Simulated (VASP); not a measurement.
A run of VASP 6.6.1 is set up as follows.

INCAR

```
SYSTEM = SiHg3
PREC = Accurate
ENCUT = 500
EDIFF = 1E-6
ISMEAR = 0
SIGMA = 0.1
LREAL = .False.
LASPH = .True.
NELM = 120
ALGO = Normal
ISIF = 2
LWAVE = .False.
LCHARG = .False.
GGA = PE
NBANDS = 28
GGA_COMPAT = .False.
```

The input KPOINTS:

```
Automatic mesh
0
Gamma
  6 4 4
  0 0 0
```

POSCAR

```
SiHg3
1.0
    3.1718687901      0.0000000000      0.0000000000
    0.0000000000      5.2377477163      0.0000000000
    0.0000000000      0.0000000000      4.9391810832
Hg Si
3 1
Direct
    0.0000000000      0.0000000000      0.6918693736
    0.0000000000      0.5000000000      0.3088911216
    0.5000000000      0.5000000000      0.8729277048
    0.5000000000      0.0000000000      0.1263117999
```

Potentials or basis: VASP PAW PBE potentials, release 64 (Hg, Si).

Command:

```bash
$ cat potpaw_PBE.64/Hg/POTCAR potpaw_PBE.64/Si/POTCAR > POTCAR
$ mpirun -np 1 vasp_std > vasp.out
```

Q: Predict the pressure.

A: 11.9 GPa.

Q: What does it give for the band gap on the k mesh?

A: Zero (bands 20 and 21 overlap by 5.01 eV).

Stress tensor (GPa, compression positive):
```
10.06  0.00  0.00
 0.00 11.58  0.00
 0.00  0.00 14.10
```

Caveat: the cell differs from its parent crystal (Mg replaced by Hg, lengths x 0.970, strained); the cell stands under pressure; spin-orbit coupling is left out, which moves the levels of the heavy elements; forces of over 1 eV/Å act on the atoms, so gaps and moduli don't describe the material at rest.

Timing: the PBE single point behind this (4 atoms in its input) took 87 s of wall time on one MPI rank of Intel Xeon (Emerald Rapids). The host was shared with other jobs.
